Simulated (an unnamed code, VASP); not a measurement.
# ZrAgAu in VASP and in the unnamed code

```
CELL_PARAMETERS angstrom
-1.76600 1.76600 4.38981
1.76600 -1.76600 4.38981
1.76600 1.76600 -4.38981
ATOMIC_POSITIONS crystal
Zr 0.00227 0.00227 0.00000
Ag 0.32879 0.32879 0.00000
Au 0.66894 0.66894 0.00000
```

Alike in both runs: functional PBEsol; k mesh 16 × 16 × 16; occupations gaussian, width 0.1 eV; no spin polarisation.

The unnamed code relaxed the structure, and its values are those at the end. VASP's run is a single point on that final structure, the one shown.

|  | VASP | unnamed code |
| --- | --- | --- |
| version | VASP 6.6.1 | unnamed code |
| potentials or method | VASP PAW PBE potentials, release 64 (Zr_sv, Ag, Au) | scalar-relativistic, plane waves, PAW |
| plane-wave cutoff (eV) | 520 | 420 |
| valence electrons in the cell | 34 | 50 |

```csv
,VASP,unnamed code,unnamed code less VASP
gap on the k mesh at the Fermi level (eV),none,none,-
pressure (GPa),0.0,0.0,+0.01
```

VASP's potentials were made for PBE, not for PBEsol. A gap of «none» marks a metal or a gap that the smearing closes. VASP's potentials hold 34 valence electrons a cell and the unnamed code's 50, so a difference there can come from the potentials and not from the codes.

Spin-orbit coupling is off throughout.

Run times:

- unnamed code: 101 s of wall time on 1 thread of an Intel Xeon 6975P-C (Granite Rapids), started by `dft run input.yaml --threads 1 --pin off --max-ram 3072MiB --backend cpu --events-out ev --progress --plain --runs-dir out`.

Each time is that of a single run on a shared host, so it is rough. The unnamed code's time covers its whole relaxation, of 4 steps. The unnamed code was a development build. These times show the scale of the cost.
